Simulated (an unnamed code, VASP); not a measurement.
**HgTe: VASP beside the unnamed code**

Contents of POSCAR:

```
HgTe
1.0
    0.0000000000      3.4776682752      3.2891972715
    3.4776682752      0.0000000000      3.2891972715
    3.4776682752      3.4776682752      0.0000000000
Hg Te
1 1
Direct
    0.0000000000      0.0000000000      0.0000000000
    0.2500000000      0.2500000000      0.2500000000
```

File INCAR.step1:

```
ALGO = Normal
EDIFF = 1E-4
ENCUT = 520
GGA = PE
ISMEAR = -1
LASPH = True
LCHARG = False
LREAL = False
LWAVE = True
NBANDS = 16
NELM = 60
PREC = Accurate
SIGMA = 0.02
```

The input INCAR.step2:

```
ALGO = Normal
EDIFF = 1E-6
ENCUT = 520
ISIF = 2
ISMEAR = -1
ISTART = 1
LASPH = True
LCHARG = False
LMIXTAU = True
LREAL = False
LWAVE = False
METAGGA = R2SCAN
NBANDS = 16
NELM = 60
PREC = Accurate
SIGMA = 0.02
```

Contents of KPOINTS:

```
k-points
0
Gamma
  6 6 6
```

Input for the unnamed code:

```yaml
crystal:
  lattice:
    - [0.0, 3.4776682752, 3.2891972715]
    - [3.4776682752, 0.0, 3.2891972715]
    - [3.4776682752, 3.4776682752, 0.0]
  atoms:
    - { symbol: Hg, position: [0.0, 0.0, 0.0] }
    - { symbol: Te, position: [0.25, 0.25, 0.25] }
kpoints:
  mp_grid: { grid: [6, 6, 6] }
  band_path:
    path:
      - [0.0, 0.0, 0.0]
      - [-0.5, -0.5, 0.0]
      - [-0.375, -0.375, 0.25]
      - [-0.375, 0.0, 0.375]
      - [0.0, 0.0, 0.5]
      - [-0.5, -0.25, 0.25]
      - [-0.03418, 0.0, -0.03418]
    npoints: 1
hamiltonian:
  xc: r2scan
scf:
  occupations: { method: fermi_dirac, width: 0.02 }
  n_extra_bands: 4
output:
  forces: true
  stress: true
  eigenvalues: true
```

Change from the starting cell: biaxial_xy strain +5.7%.

Alike in both runs: task single point; functional r2SCAN; k mesh 6 × 6 × 6; occupations fermi-dirac, width 0.02 eV; no spin polarisation.

|  | VASP | unnamed code |
| --- | --- | --- |
| version | VASP 6.6.1 | unnamed code |
| potentials or method | VASP PAW PBE potentials, release 64 (Hg, Te) | plane waves, PAW |
| plane-wave cutoff (eV) | 520 | 500 |
| valence electrons in the cell | 18 | 36 |

|  | VASP | unnamed code | unnamed code less VASP |
| --- | --- | --- | --- |
| pressure (GPa) | -3.4 | -3.4 | -0.03 |
| traceless stress, the component that is largest in VASP (GPa) | 0.56 | 0.56 | 0.000 |

VASP's potentials were made for PBE, not for r2SCAN. VASP's potentials hold 18 valence electrons a cell and the unnamed code's 36, so a difference there can come from the potentials and not from the codes.

Neither program's run includes spin-orbit coupling.

How long it took:

- unnamed code: 3.2 s of wall time on 4 threads of an Arm Neoverse V2, started by `dft run input.yaml --threads 4 --pin off --max-ram 5529MiB --backend cpu --events-out ev --progress --plain --runs-dir out`.

Each time is that of a single run on a host shared with other jobs, which can slow it. A run may also have computed things that aren't shown. The unnamed code was a development build.
